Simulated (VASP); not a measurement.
Input of a VASP 6.6.1 run:

The input INCAR:

```
PREC = Accurate
ENCUT = 690
EDIFF = 1E-6
ISMEAR = -1
SIGMA = 0.05
LREAL = F
LASPH = T
NELM = 200
ALGO = Normal
ISIF = 2
LWAVE = F
LCHARG = F
ISPIN = 2
MAGMOM = 2 2
LORBIT = 11
LMAXMIX = 4
NBANDS = 28
GGA_COMPAT = F
```

KPOINTS

```
regular mesh
0
Gamma
  12 12 7
```

File POSCAR:

```
Co
1.0
    2.4385904036      0.0000000000      0.0000000000
   -1.2192952018      2.1118812389      0.0000000000
    0.0000000000      0.0000000000      3.9667976331
Co
2
Direct
    0.6666666667      0.3333333333      0.7500000000
    0.3333333333      0.6666666667      0.2500000000
```

Potentials or basis: VASP PAW LDA potentials, release 64 (Co_sv).

Command:

```bash
$ cat potpaw_LDA.64/Co_sv/POTCAR > POTCAR
$ mpirun -np 1 vasp_std > vasp.out
```

(1) What does it give for the net moment?

(2) Estimate the site moments.

(3) Predict the pressure.

Answers

(1) 2.98 μB per cell.

(2) Co +1.52 μB.

(3) -6.9 GPa.

Caveat: the cell stands under tension.

Timing: the LDA single point behind this (2 atoms in its input) needed 2.7 min on one MPI rank of Intel Xeon Platinum 8375C (Ice Lake). The host was shared with other jobs.
